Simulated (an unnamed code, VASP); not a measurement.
## Ta2N in VASP and in the unnamed code

```
Ta N
1.0
     5.19453    0.00000    0.00000
    -2.59726    4.49859    0.00000
     0.00000    0.00000    4.94830
Ta N
6 3
Direct
  0.70279 0.70279 0.75260
  0.00000 0.29721 0.75260
  0.29721 0.00000 0.75260
  0.29721 0.29721 0.24740
  0.00000 0.70279 0.24740
  0.70279 0.00000 0.24740
  0.66667 0.33333 0.50000
  0.33333 0.66667 0.50000
  0.00000 0.00000 0.00000
```

Alike in both runs: task single point; functional LDA; k mesh 9 × 9 × 8; occupations gaussian, width 0.15 eV; no spin polarisation.

```csv
,VASP,unnamed code
version,VASP 6.6.1,unnamed code
potentials or method,"VASP PAW LDA potentials, release 64 (Ta_pv, N), cutoff 520 eV","scalar-relativistic, plane waves, PAW"
valence electrons in the cell,81,93
```

The unnamed code gave:

```
gap on the k mesh at the Fermi level (eV)                     : none
pressure (GPa)                                                : 14.3
traceless stress, the component that is largest in VASP (GPa) : -7.57
rms of the force components (eV/Å)                            : 3.236
```

Question: Which values does VASP return?

Answer: gap on the k mesh at the Fermi level (eV): none; pressure (GPa): 16.0; traceless stress, the component that is largest in VASP (GPa): -7.52; rms of the force components (eV/Å): 3.270.

LDA's correlation is that of Perdew and Zunger in VASP and of Perdew and Wang (1992) in the unnamed code. Atom by atom the forces differ by 0.034 eV/Å (rms over components). A gap of «none» marks a metal or a gap that the smearing closes. VASP's potentials hold 81 valence electrons a cell and the unnamed code's 93, so a difference there can come from the potentials and not from the codes.

Neither program's run includes spin-orbit coupling.

Cost of the runs:

|  | VASP | unnamed code |
| --- | --- | --- |
| wall time | not given | 7.7 s |
| run on | 1 core | 4 threads |
| processor | Intel Xeon 6975P-C (Granite Rapids) | AMD EPYC 7R43 (Zen 3) |
| launch command | `mpirun -np 1 vasp_std > vasp.out` | `dft run input.yaml --threads 4 --pin off --max-ram 8192MiB --backend cpu --events-out ev --progress --plain --runs-dir out` |

Each time is that of a single run on a shared host, so it is rough. A run may also have computed things that aren't shown. The unnamed code was a development build.
